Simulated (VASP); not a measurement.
# KCd4Ir3 (R-3m) in VASP: notebook

Aim: see how the results for KCd4Ir3 move with the level of theory and the settings. Levels: PBE, PBE+U. Tasks: single point.

Everything below comes from runs of VASP 6.6.1. Logs are shortened: lines on timing, memory, paths and dates and some standing lists are left out, and cuts for length are marked.

## 1. The cell of the first run

It takes space group R-3m (No. 166, trigonal). Conventional cell: a = 4.302 Å, b = 4.302 Å, c = 34.552 Å, α = 90.00°, β = 90.00°, γ = 120.00°. Within 3.4 Å of Cd (site symmetry 3m) lie 4 Ir at 2.55 to 3.08 Å and 3 Cd at 3.18 Å. Within 3.4 Å of Cd (site symmetry 3m) lie 4 Ir at 2.55 to 2.72 Å and 6 Cd at 3.18 to 3.32 Å. Ir (site symmetry 3m) has 4 Cd at 2.55 Å and 3 K at 3.26 Å within 3.4 Å. Within 3.6 Å of Ir (site symmetry -3m) lie 8 Cd at 2.72 to 3.08 Å. Within 4.4 Å of K (site symmetry -3m) lie 6 Ir at 3.26 Å and 6 Cd at 3.65 Å and 6 K at 4.30 Å.

## 2. Single point, PBE

File INCAR:

```
PREC = Accurate ; ENCUT = 520
EDIFF = 1E-6 ; ISMEAR = -1
SIGMA = 0.1 ; LREAL = F
LASPH = T ; NELM = 100
ALGO = Normal ; ISIF = 2
LWAVE = F ; LCHARG = F
GGA = PE ; NBANDS = 52
```

File KPOINTS:

```
Automatic mesh
0
Gamma
  5 5 5
```

File POSCAR:

```
KCd4Ir3
1.0
    2.1511410000      3.7258800000      0.0000000000
   -2.1511410000      3.7258800000      0.0000000000
    0.0000000000     -2.4839200000     11.5172690000
Cd Ir K
4 3 1
Direct
    0.0891800000      0.0891800000      0.2675400000
    0.9108200000      0.9108200000      0.7324600000
    0.3014100000      0.3014100000      0.9042300000
    0.6985900000      0.6985900000      0.0957700000
    0.2277500000      0.2277500000      0.6832500000
    0.7722500000      0.7722500000      0.3167500000
    0.0000000000      0.0000000000      0.0000000000
    0.5000000000      0.5000000000      0.5000000000
```

Potentials or basis: VASP PAW PBE potentials, release 64 (Cd, Ir, K_sv).

Run with:

```console
cat potpaw_PBE.64/Cd/POTCAR potpaw_PBE.64/Ir/POTCAR potpaw_PBE.64/K_sv/POTCAR > POTCAR
mpirun -np 1 vasp_std > vasp.out
```

OUTCAR:

```text
PREC = Accurate
   ENCUT = 520
   EDIFF = 1E-6
   ISMEAR = -1
   LREAL = F
   LASPH = T
   NELM = 100
   ISIF = 2
   GGA = PE

 ion  position               nearest neighbor table
   1  0.089  0.089  0.268-   6 2.55   6 2.55   6 2.55   7 3.08   4 3.18   4 3.18   4 3.18   8 3.65
                             8 3.65   8 3.65
   2  0.911  0.911  0.732-   5 2.55   5 2.55   5 2.55   7 3.08   3 3.18   3 3.18   3 3.18   8 3.65
                             8 3.65   8 3.65
   3  0.301  0.301  0.904-   5 2.55   7 2.72   7 2.72   7 2.72   2 3.18   2 3.18   2 3.18   4 3.32
                             4 3.32   4 3.32
   4  0.699  0.699  0.096-   6 2.55   7 2.72   7 2.72   7 2.72   1 3.18   1 3.18   1 3.18   3 3.32
                             3 3.32   3 3.32
   5  0.228  0.228  0.683-   3 2.55   2 2.55   2 2.55   2 2.55   8 3.26   8 3.26   8 3.26
   6  0.772  0.772  0.317-   4 2.55   1 2.55   1 2.55   1 2.55   8 3.26   8 3.26   8 3.26
   7  0.000  0.000  0.000-   3 2.72   4 2.72   4 2.72   4 2.72   3 2.72   3 2.72   1 3.08   2 3.08

   8  0.500  0.500  0.500-   5 3.26   6 3.26   5 3.26   5 3.26   6 3.26   6 3.26   1 3.65   2 3.65
                             2 3.65   1 3.65   2 3.65   1 3.65

  LATTYP: Found a trigonal (rhomboedric) cell.
 ALAT       =    11.7820778075
 COS(alpha) =     0.9333309942

  Lattice vectors:

 A1 = (   2.1511410000,   1.2419600000,  11.5172690000)
 A2 = (  -2.1511410000,   1.2419600000,  11.5172690000)
 A3 = (   0.0000000000,  -2.4839200000,  11.5172690000)

Analysis of symmetry for initial positions (statically):
=====================================================================
 Subroutine PRICEL returns:
 Original cell was already a primitive cell.

 Routine SETGRP: Setting up the symmetry group for a
 trigonal (rhombohedral) supercell.

 Subroutine GETGRP returns: Found 12 space group operations
 (whereof 12 operations were pure point group operations)
 out of a pool of 12 trial point group operations.

The static configuration has the point symmetry D_3d.

Analysis of symmetry for dynamics (positions and initial velocities):
=====================================================================
 Subroutine PRICEL returns:
 Original cell was already a primitive cell.

 Routine SETGRP: Setting up the symmetry group for a
 trigonal (rhombohedral) supercell.

 Subroutine GETGRP returns: Found 12 space group operations
 (whereof 12 operations were pure point group operations)
 out of a pool of 12 trial point group operations.

The dynamic configuration has the point symmetry D_3d.

 Subroutine INISYM returns: Found 12 space group operations
 (whereof 12 operations are pure point group operations),
 and found     1 'primitive' translations

----------------------------------------------------------------------------------------

                                     Primitive cell

  volume of cell :     184.6194

  direct lattice vectors                    reciprocal lattice vectors
     2.151141000  3.725880000  0.000000000     0.232434787  0.134196485  0.028942046
    -2.151141000  3.725880000  0.000000000    -0.232434787  0.134196485  0.028942046
     0.000000000 -2.483920000 11.517269000     0.000000000  0.000000000  0.086826139

  length of vectors
     4.302277231  4.302277231 11.782077227     0.269948641  0.269948641  0.086826139

  position of ions in fractional coordinates (direct lattice)
     0.089180000  0.089180000  0.267540000
     0.910820000  0.910820000  0.732460000
     0.301410000  0.301410000  0.904230000
     0.698590000  0.698590000  0.095770000
     0.227750000  0.227750000  0.683250000
     0.772250000  0.772250000  0.316750000
     0.000000000  0.000000000  0.000000000
     0.500000000  0.500000000  0.500000000

  ion indices of the primitive-cell ions
   primitive index   ion index
                 1           1
                 2           2
                 3           3
                 4           4
                 5           5
                 6           6
                 7           7
                 8           8

----------------------------------------------------------------------------------------

 KPOINTS: Automatic mesh

Automatic generation of k-mesh.
 Grid dimensions read from file:
 generate k-points for:    5    5    5

 Generating k-lattice:

  Cartesian coordinates                     Fractional coordinates (reciprocal lattice)
     0.046486957  0.026839297  0.005788409     0.200000000 -0.000000000  0.000000000
    -0.046486957  0.026839297  0.005788409    -0.000000000  0.200000000  0.000000000
     0.000000000  0.000000000  0.017365228     0.000000000  0.000000000  0.200000000

  Length of vectors
     0.053989728  0.053989728  0.017365228

  Shift w.r.t. Gamma in fractional coordinates (k-lattice)
     0.000000000  0.000000000  0.000000000

 Subroutine IBZKPT returns following result:
 ===========================================

 Found     19 irreducible k-points:

 Following reciprocal coordinates:
            Coordinates               Weight
  0.000000  0.000000  0.000000      1.000000
  0.200000 -0.000000  0.000000      6.000000
  0.400000  0.000000 -0.000000      6.000000
  0.200000  0.200000  0.000000      6.000000
  0.400000  0.200000 -0.000000     12.000000
 -0.400000  0.200000  0.000000     12.000000
[... 11 lines left out ...]
  0.000000  0.000000  0.400000      2.000000
  0.200000 -0.000000  0.400000      6.000000
   k-points           NKPTS =     19   k-points in BZ     NKDIM =     19   number of bands    NBANDS=     52
   number of dos      NEDOS =    301   number of ions     NIONS =      8
   total plane-waves  NPLWV =  92160
   dimension x,y,z NGX =    32 NGY =   32 NGZ =   90
   dimension x,y,z NGXF=    64 NGYF=   64 NGZF=  180
   ions per type =               4   3   1
   NGX,Y,Z   is equivalent  to a cutoff of  12.37, 12.37, 12.70 a.u.
   NGXF,Y,Z  is equivalent  to a cutoff of  24.73, 24.73, 25.40 a.u.
 SYSTEM =  unknown system
   PREC   = accura    normal or accurate (medium, high low for compatibility)
   ISTART =      0    job   : 0-new  1-cont  2-samecut
   ICHARG =      2    charge: 1-file 2-atom 10-const
   ISPIN  =      1    spin polarized calculation?
   LNONCOLLINEAR =      F non collinear calculations
   LSORBIT =      F    spin-orbit coupling
   LASPH  =      T    aspherical Exc in radial PAW
   ENCUT  =  520.0 eV  38.22 Ry    6.18 a.u.   8.00  8.00 21.91*2*pi/ulx,y,z
   NELM   =    100;   NELMIN=  2; NELMDL= -5     # of ELM steps
   EDIFF  = 0.1E-05   stopping-criterion for ELM
   LREAL  =      F    real-space projection
   EDIFFG = 0.1E-04   stopping-criterion for IOM
   NSW    =      0    number of steps for IOM
   IBRION =     -1    ionic relax: 0-MD 1-quasi-New 2-CG
   NFREE  =      0    steps in history (QN), initial steepest desc. (CG)
   ISIF   =      2    stress and relaxation
   ISYM   =      2    0-nonsym 1-usesym 2-fastsym
   POTIM  = 0.5000    time-step for ionic-motion
   TEBEG  =    0.0;   TEEND  =   0.0 temperature during run
   PSTRESS=    0.0 pullay stress
   NELECT =      84.0000    total number of electrons
   NUPDOWN=      -1.0000    fix difference up-down
   EMIN   =  10.00;   EMAX   =-10.00  energy-range for DOS
   EFERMI =   0.00;   METHOD = LEGACY
   ISMEAR =    -1;   SIGMA  =   0.10  broadening in eV -4-tet -1-fermi 0-gaus
   EFERMI_NEDOS =   21; number of points for ismear=-14 and -15
   IALGO  =     38    algorithm
   IMIX   =      4    mixing-type and parameters
     AMIX     =   0.40;   BMIX     =  1.00
     AMIX_MAG =   1.60;   BMIX_MAG =  1.00
  volume/ion in A,a.u.               =      23.08       155.73
  Fermi-wavevector in a.u.,A,eV,Ry     =   1.259144  2.379438 21.571281  1.585444
  Thomas-Fermi vector in A             =   2.392719
   LORBIT       =      0    0 simple, 1 ext, 2 COOP (PROOUT), +10 PAW based schemes
   GGA     = PE    functional components
[... 5 lines left out ...]
 non-spin polarized calculation
  energy-cutoff  :      520.00
  volume of cell :      184.62
 maximum number of plane-waves:      5002
   NGX = 15   NGY = 15   NGZ = 43

 number of electron      84.0000009 magnetization

 Free energy of the ion-electron system (eV)
  ---------------------------------------------------
  ext. energy  EPLUGINS =         0.00000000
  ---------------------------------------------------
  free energy    TOTEN  =       -24.28313486 eV

  energy without entropy =      -24.10522494  energy(sigma->0) =      -24.19417990

 E-fermi :   2.2261     XC(G=0): -10.3741

 val. band max:        2.0766886817   @ k =  -0.4000   0.4000   0.0000
 cond. band min:       2.2777148563   @ k =  -0.4000   0.2000   0.0000
 fundamental gap:      0.2010261746
 Fermi energy:         2.2260939104

 k-point     1 :       0.0000    0.0000    0.0000
  band No.  band energies     occupation
      1     -27.3458      2.00000
      2     -10.9474      2.00000
      3     -10.8507      2.00000
      4     -10.8506      2.00000
      5      -6.0815      2.00000
      6      -6.0815      2.00000
[... 44 lines left out ...]
     51       9.9305      0.00000
     52       9.9714      0.00000

 k-point     2 :       0.2000   -0.0000    0.0000
  band No.  band energies     occupation
      1     -27.3423      2.00000
      2     -10.9332      2.00000
      3     -10.9097      2.00000
      4     -10.8636      2.00000
      5      -6.0474      2.00000
      6      -6.0251      2.00000
[... 44 lines left out ...]
     51       8.4315      0.00000
     52       8.6358      0.00000
[... 878 lines left out ...]
     51       9.3213      0.00000
     52       9.3215      0.00000

 k-point    19 :       0.2000   -0.0000    0.4000
  band No.  band energies     occupation
      1     -27.3423      2.00000
      2     -10.9332      2.00000
      3     -10.9097      2.00000
      4     -10.8636      2.00000
      5      -6.0485      2.00000
      6      -6.0251      2.00000
[... 44 lines left out ...]
     51       8.5780      0.00000
     52       8.8128      0.00000

------------------------ aborting loop because EDIFF is reached ----------------------------------------

  FORCE on cell =-STRESS in cart. coord.  units (eV):
  Direction    XX          YY          ZZ          XY          YZ          ZX
  --------------------------------------------------------------------------------------
  -------------------------------------------------------------------------------------
  Total       10.1055340     10.1055041      8.0537162      0.0000000      0.0000000      0.0000000
  in kB       87.6985879     87.6983287     69.8923518      0.0000000      0.0000000      0.0000000
  external PRESSURE =      81.7630895 kB  Pullay stress =       0.0000000 kB

 VOLUME and BASIS-vectors are now :
 -----------------------------------------------------------------------------
  energy-cutoff  :      520.00
  volume of cell :      184.62
      direct lattice vectors                 reciprocal lattice vectors
     2.151141000  3.725880000  0.000000000     0.232434787  0.134196485  0.028942046
    -2.151141000  3.725880000  0.000000000    -0.232434787  0.134196485  0.028942046
     0.000000000 -2.483920000 11.517269000     0.000000000  0.000000000  0.086826139

 POSITION                                       TOTAL-FORCE (eV/Angst)
 -----------------------------------------------------------------------------------
      0.00000      0.00000      3.08133         0.000000     -0.000000     -0.897562
      0.00000      4.96784      8.43594         0.000000      0.000000      0.897562
      0.00000     -0.00000     10.41426         0.000000      0.000000      0.946356
      0.00000      4.96784      1.10301         0.000000     -0.000000     -0.946356
      0.00000      0.00000      7.86917         0.000000     -0.000000     -1.542738
      0.00000      4.96784      3.64809         0.000000      0.000000      1.542738
      0.00000      0.00000      0.00000         0.000000      0.000000      0.000000
      0.00000      2.48392      5.75863        -0.000000     -0.000000      0.000000
 -----------------------------------------------------------------------------------
    total drift:                               -0.000000     -0.000000      0.000000

  FREE ENERGIE OF THE ION-ELECTRON SYSTEM (eV)
  ---------------------------------------------------
  free  energy   TOTEN  =       -24.2831348631 eV

  energy  without entropy=      -24.1052249450  energy(sigma->0) =      -24.19417990
```

Wall time 85 s (1 thread of Intel Xeon 6975P-C (Granite Rapids), shared host); peak memory 0.39 GiB.

Results:

```yaml
Free_energy: -24.2831 eV
Pressure: 8.2 GPa
Largest_force: 1.543 eV/Å
Band_gap_on_the_k_mesh: zero (bands 42 and 43 overlap by 0.03 eV)
```

Forces on the atoms (eV/Å):
```
Cd   0.000  0.000 -0.898
Cd   0.000  0.000  0.898
Cd   0.000  0.000  0.946
Cd   0.000  0.000 -0.946
Ir   0.000  0.000 -1.543
Ir   0.000  0.000  1.543
Ir   0.000  0.000  0.000
K    0.000  0.000  0.000
```

Caveat: the cell stands under pressure; spin-orbit coupling is left out, which moves the levels of the heavy elements; forces of over 1 eV/Å act on the atoms, so gaps and moduli don't describe the material at rest.

## 3. Single point, PBE

File INCAR:

```
SYSTEM = KCd4Ir3
ALGO = Normal
EDIFF = 1E-6
ENCUT = 520
GGA = PE
ISIF = 2
ISMEAR = -1
LASPH = .True.
LCHARG = .False.
LREAL = .False.
LWAVE = .False.
NBANDS = 52
NELM = 60
PREC = Accurate
SIGMA = 0.1
```

File KPOINTS:

```
k-points
0
Gamma
  5 5 5
  0 0 0
```

POSCAR is that of step 2.

Potentials or basis: VASP PAW PBE potentials, release 64 (Cd, Ir, K_sv).

Run with:

```console
cat potpaw_PBE.64/Cd/POTCAR potpaw_PBE.64/Ir/POTCAR potpaw_PBE.64/K_sv/POTCAR > POTCAR
mpirun -np 1 vasp_std > vasp.out
```

Run time: 87 s. Hardware: 1 thread of Intel Xeon 6975P-C (Granite Rapids), shared host; peak memory 0.39 GiB.

The run converged. Its results:

| Quantity | Value |
| --- | --- |
| Free energy | -24.2831 eV |
| Pressure | 8.2 GPa |
| Largest force | 1.543 eV/Å |
| Band gap on the k mesh | zero (bands 42 and 43 overlap by 0.03 eV) |

Forces on the atoms (eV/Å):
```
Cd   0.000  0.000 -0.898
Cd   0.000  0.000  0.898
Cd   0.000  0.000  0.946
Cd   0.000  0.000 -0.946
Ir   0.000  0.000 -1.543
Ir   0.000  0.000  1.543
Ir   0.000  0.000  0.000
K    0.000  0.000  0.000
```

Stress tensor (GPa, compression positive):
```
8.77 0.00 0.00
0.00 8.77 0.00
0.00 0.00 6.99
```

Levels at points of the mesh, in eV from the Fermi level:
```
           k point  band 38  band 39  band 40  band 41  band 42  band 43  band 44  band 45  band 46  band 47
(0.00, 0.00, 0.00)    -0.52    -0.47    -0.47    -0.40    -0.40     0.86     1.40     5.50     5.50     5.62
```

Caveat: the cell stands under pressure; spin-orbit coupling is left out, which moves the levels of the heavy elements; forces of over 1 eV/Å act on the atoms, so gaps and moduli don't describe the material at rest.

## 4. Single point, PBE+U

File INCAR:

```
PREC = Accurate
ENCUT = 520
EDIFF = 1E-6
ISMEAR = -1
SIGMA = 0.1
LREAL = False
LASPH = True
NELM = 150
ALGO = Normal
ISIF = 2
LWAVE = False
LCHARG = True
LMAXMIX = 4
LDAU = True
LDAUTYPE = 2
LDAUL = -1 2 -1
LDAUU = 0 3 0
LDAUJ = 0 0 0
LDAUPRINT = 1
GGA = PE
LELF = True
LVHAR = True
NBANDS = 52
```

File KPOINTS:

```
Automatic mesh
0
Gamma
  5 5 5
```

POSCAR is that of step 3.

Run with:

```console
cat potpaw_PBE.64/Cd/POTCAR potpaw_PBE.64/Ir/POTCAR potpaw_PBE.64/K_sv/POTCAR > POTCAR
mpirun -np 1 vasp_std > vasp.out
```

Run time: 99 s. Hardware: 1 thread of Intel Xeon 6975P-C (Granite Rapids), shared host; peak memory 0.39 GiB.

The run converged. Its results:

| Item | Value |
| --- | --- |
| Free energy | -16.0773 eV |
| Pressure | 6.1 GPa |
| Largest force | 1.290 eV/Å |

Forces on the atoms (eV/Å):
```
Cd   0.000  0.000 -0.837
Cd   0.000  0.000  0.837
Cd   0.000  0.000  0.848
Cd   0.000  0.000 -0.848
Ir   0.000  0.000 -1.290
Ir   0.000  0.000  1.290
Ir   0.000  0.000  0.000
K    0.000  0.000  0.000
```

Stress tensor (GPa, compression positive):
```
6.67 0.00 0.00
0.00 6.67 0.00
0.00 0.00 5.11
```

Levels at points of the mesh, in eV from the Fermi level:
```tsv
k point	band 40	band 41	band 42	band 43	band 44	band 45
(0.00, 0.00, 0.00)	-0.68	-0.65	-0.65	1.01	1.55	5.70
```

Eigenvalues of the final occupation matrices:
| site | spin | trace | eigenvalues |
| --- | --- | --- | --- |
| site 5 d | 1 | 3.91 | 0.75 0.75 0.77 0.82 0.82 |
| site 5 d | 2 | 3.91 | 0.75 0.75 0.77 0.82 0.82 |
| site 6 d | 1 | 3.91 | 0.75 0.75 0.77 0.82 0.82 |
| site 6 d | 2 | 3.91 | 0.75 0.75 0.77 0.82 0.82 |
| site 7 d | 1 | 3.86 | 0.74 0.74 0.75 0.82 0.82 |
| site 7 d | 2 | 3.86 | 0.74 0.74 0.75 0.82 0.82 |

Caveat: the cell stands under pressure; spin-orbit coupling is left out, which moves the levels of the heavy elements; U without spin polarisation on a metal has little footing; the U is typed as a test and isn't derived for this compound; forces of over 1 eV/Å act on the atoms, so gaps and moduli don't describe the material at rest.
